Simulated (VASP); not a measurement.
# CsNiSn (P4/mmm) in VASP: further runs, part 2 of 2

VASP 6.6.1. The steps go on from the part before.

**3. Relaxation of cell and atoms, PBE, collinear spin, ferromagnetic start**

This run uses another cell than the first one, of 29.32 Å³/atom.

Contents of INCAR:

```
  ALGO = Normal
  EDIFF = 1E-6
  EDIFFG = -0.04
  ENCUT = 600
  GGA = PE
  IBRION = 2
  ISIF = 3
  ISMEAR = 0
  ISPIN = 2
  LASPH = True
  LCHARG = False
  LMAXMIX = 4
  LORBIT = 11
  LREAL = False
  LWAVE = False
  MAGMOM = 0 2 0
  NELM = 150
  NSW = 90
  PREC = Accurate
  SIGMA = 0.1
```

Contents of KPOINTS:

```
k-points
0
Gamma
  4 4 4
```

Contents of POSCAR:

```
CsNiSn
1.0
    4.2067271200      0.0000000000      0.0000000000
    0.0000000000      4.2067271200      0.0000000000
    0.0000000000      0.0000000000      4.9701936300
Cs Ni Sn
1 1 1
Direct
    0.0000000000      0.0000000000      0.0000000000
    0.5000000000      0.5000000000      0.5000000000
    0.0000000000      0.0000000000      0.5000000000
```

Potentials or basis: VASP PAW PBE potentials, release 64 (Cs_sv, Ni, Sn_d).

Run with:

```sh
$ cat potpaw_PBE.64/Cs_sv/POTCAR potpaw_PBE.64/Ni/POTCAR potpaw_PBE.64/Sn_d/POTCAR > POTCAR
$ mpirun -np 1 vasp_std > vasp.out
```

OUTCAR:

```text
EDIFF = 1E-6
   EDIFFG = -0.04
   ENCUT = 600
   GGA = PE
   IBRION = 2
   ISIF = 3
   ISMEAR = 0
   ISPIN = 2
   LASPH = True
   LORBIT = 11
   LREAL = False
   NELM = 150
   NSW = 90
   PREC = Accurate

 ion  position               nearest neighbor table
   1  0.000  0.000  0.000-   3 2.49   3 2.49
   2  0.500  0.500  0.500-   3 2.97   3 2.97   3 2.97   3 2.97
   3  0.000  0.000  0.500-   1 2.49   1 2.49   2 2.97   2 2.97   2 2.97   2 2.97

  LATTYP: Found a simple tetragonal cell.
 ALAT       =     4.2067271200
 C/A-ratio  =     1.1814870535

  Lattice vectors:

 A1 = (   4.2067271200,   0.0000000000,   0.0000000000)
 A2 = (   0.0000000000,   4.2067271200,   0.0000000000)
 A3 = (   0.0000000000,   0.0000000000,   4.9701936300)

Analysis of symmetry for initial positions (statically):
[... 1257 lines left out ...]
  ext. energy  EPLUGINS =         0.00000000
  ---------------------------------------------------
  free energy    TOTEN  =        -9.40765415 eV

  energy without entropy =       -9.38972154  energy(sigma->0) =       -9.39868784

 E-fermi :   4.6652     XC(G=0):  -8.9695

 val. band max:        4.6458449588   @ k =   0.2500   0.2500   0.2500
 cond. band min:       4.7021622601   @ k =   0.2500   0.2500   0.0000
 fundamental gap:      0.0563173013
 Fermi energy:         4.6651953088

 spin component 1

 k-point     1 :       0.0000    0.0000    0.0000
  band No.  band energies     occupation
      1     -19.3419      1.00000
      2     -16.6351      1.00000
      3     -16.5248      1.00000
      4     -16.5248      1.00000
      5     -16.5038      1.00000
      6     -16.4988      1.00000
[... 886 lines left out ...]
  FREE ENERGIE OF THE ION-ELECTRON SYSTEM (eV)
  ---------------------------------------------------
  free  energy   TOTEN  =        -9.4076541471 eV

  energy  without entropy=       -9.3897215385  energy(sigma->0) =       -9.39868784

 reached required accuracy - stopping structural energy minimisation

 total charge

# of ion       s       p       d       tot
------------------------------------------
    1        1.843   4.676   0.074   6.593
    2        0.407   0.301   8.442   9.150
    3        1.191   1.141   9.978  12.309
--------------------------------------------------
tot          3.440   6.118  18.494  28.052

 magnetization (x)

# of ion       s       p       d       tot
------------------------------------------
    1        0.000  -0.000  -0.000  -0.000
    2       -0.000  -0.000  -0.000  -0.000
    3        0.000  -0.000  -0.000  -0.000
--------------------------------------------------
tot         -0.000  -0.000  -0.000  -0.000
```

Wall time 6.3 min (1 thread of AMD EPYC 9R45 (Zen 5), shared host); peak memory 0.28 GiB.

What came out:

| Property | Result |
| --- | --- |
| Free energy | -9.4077 eV |
| Relaxed volume | 32.01 Å³/atom |
| Relaxed cell | a = 3.646 Å, b = 3.646 Å, c = 7.224 Å, α = 90.00°, β = 90.00°, γ = 90.00° |
| Space group after relaxing (to 0.1 Å) | P4/mmm (No. 123) |
| Energy gained by relaxing | 1789.1 meV/atom |
| Ionic steps | 11 |
| Pressure after relaxing | 0.0 GPa |
| Net moment | 0.00 μB per cell |
| Valence electrons inside the program's atomic spheres | Cs 6.59; Ni 9.15; Sn 12.31 |

Step by step:
```csv
step,energy change (eV),largest force (eV/Å),pressure (GPa),volume (Å³)
1,0.0000,0.0000,17.01,87.96
2,-5.0019,0.0000,-3.81,120.99
3,-4.8651,0.0000,-2.46,109.70
4,-5.0360,0.0000,-3.62,117.39
5,-5.0304,0.0000,-3.49,115.53
6,-5.3143,0.0000,-1.77,103.12
7,-5.3651,0.0000,-0.42,97.52
8,-5.3655,0.0000,-0.04,96.58
9,-5.3657,0.0000,-0.19,96.94
10,-5.3670,0.0000,-0.10,96.46
11,-5.3674,0.0000,-0.04,96.03
```

Final structure:
```xyz
3
Lattice="3.6460 0.0000 0.0000 0.0000 3.6460 0.0000 0.0000 0.0000 7.2242" Properties=species:S:1:pos:R:3 pbc="T T T"
Cs    0.0000    0.0000    0.0000
Ni    1.8230    1.8230    3.6121
Sn    0.0000    0.0000    3.6121
```

Levels at points of the mesh, in eV from the Fermi level:
Spin up:
```tsv
k point	band 13	band 14	band 15	band 16	band 17	band 18	band 19	band 20
(0.00, 0.00, 0.00)	-1.52	-1.45	-1.13	-1.13	0.08	1.28	2.06	2.06
(0.50, 0.00, 0.00)	-1.96	-1.21	-1.12	-1.10	-0.05	1.44	1.74	4.21
(0.50, 0.50, 0.00)	-1.44	-1.44	-1.22	-1.21	-0.56	-0.21	1.21	1.76
(0.00, 0.00, 0.50)	-1.52	-1.17	-1.12	-1.12	0.20	1.27	1.94	1.94
(0.50, 0.00, 0.50)	-2.29	-1.26	-1.20	-1.12	0.46	1.60	1.83	1.96
(0.50, 0.50, 0.50)	-1.39	-1.39	-1.21	-1.03	-0.55	-0.08	0.48	0.51
```
Spin down:
| k point | band 12 | band 13 | band 14 | band 15 | band 16 | band 17 | band 18 | band 19 | band 20 | band 21 |
| --- | --- | --- | --- | --- | --- | --- | --- | --- | --- | --- |
| (0.00, 0.00, 0.00) | -1.63 | -1.52 | -1.45 | -1.13 | -1.13 | 0.08 | 1.28 | 2.06 | 2.06 | 3.22 |
| (0.50, 0.00, 0.00) | -2.33 | -1.96 | -1.21 | -1.12 | -1.10 | -0.05 | 1.44 | 1.74 | 4.21 | 4.24 |
| (0.50, 0.50, 0.00) | -2.37 | -1.44 | -1.44 | -1.22 | -1.21 | -0.56 | -0.21 | 1.21 | 1.76 | 2.13 |
| (0.00, 0.00, 0.50) | -1.95 | -1.52 | -1.17 | -1.12 | -1.12 | 0.20 | 1.27 | 1.94 | 1.94 | 4.11 |
| (0.50, 0.00, 0.50) | -2.33 | -2.29 | -1.26 | -1.20 | -1.12 | 0.46 | 1.60 | 1.83 | 1.96 | 4.54 |
| (0.50, 0.50, 0.50) | -2.49 | -1.39 | -1.39 | -1.21 | -1.03 | -0.55 | -0.08 | 0.48 | 0.51 | 2.85 |

Caveat: the k points lie up to 0.43 Å⁻¹ apart in the final cell; the moments typed at the start vanished in this run; a cell axis changed by over 15 % at a fixed basis, so the end point is rough; spin-orbit coupling is left out, which moves the levels of the heavy elements.
